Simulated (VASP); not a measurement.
Crystal: GdO.

```
Gd O
1.0
     0.00000    2.70000    2.70000
     2.70000    0.00000    2.70000
     5.40000    5.40000    0.00000
Gd O
2 2
Direct
  0.00000 0.00000 0.00000
  0.00000 0.00000 0.50000
  0.25000 0.25000 0.12500
  0.25000 0.25000 0.62500
```

Base run:

```yaml
Program: VASP 6.6.1
Functional: PBEsol
Potentials_or_basis: VASP PAW PBE potentials, release 64 (Gd, O)
Cutoff: 600 eV
k_mesh: 6 × 6 × 6
Occupations: gaussian, width 0.05 eV
Spin: collinear spin, ferromagnetic start
Starting_moments: "[7.61, 7.61, 0.0, 0.0] μB"
Hubbard_terms: Gd f U = 1.0 eV
```

Its results: pressure -4.5 GPa.

The run is repeated on the same cell with these changes: spin from collinear spin, ferromagnetic start to no spin polarisation; further incar settings from ALGO = Normal; EDIFF = 1e-06; NBANDS = 36 to ALGO = Normal; EDIFF = 1e-06; NBANDS = 32. What comes out?

Pressure -9.4 GPa.

Caveats: the cell stands under tension; the PAW data sets were made with another functional, which shifts forces and pressure a little; U without spin polarisation on a metal has little footing (at least some runs).

Cost: of two timed runs behind this (PBEsol+U single point; inputs of 4 atoms), the shorter needed 16 min of wall time and the longer 22 min, on one MPI rank of virtual AMD Turin. Launch command: `mpirun -np 1 vasp_std > vasp.out`. The hosts were shared, so the times are rough.
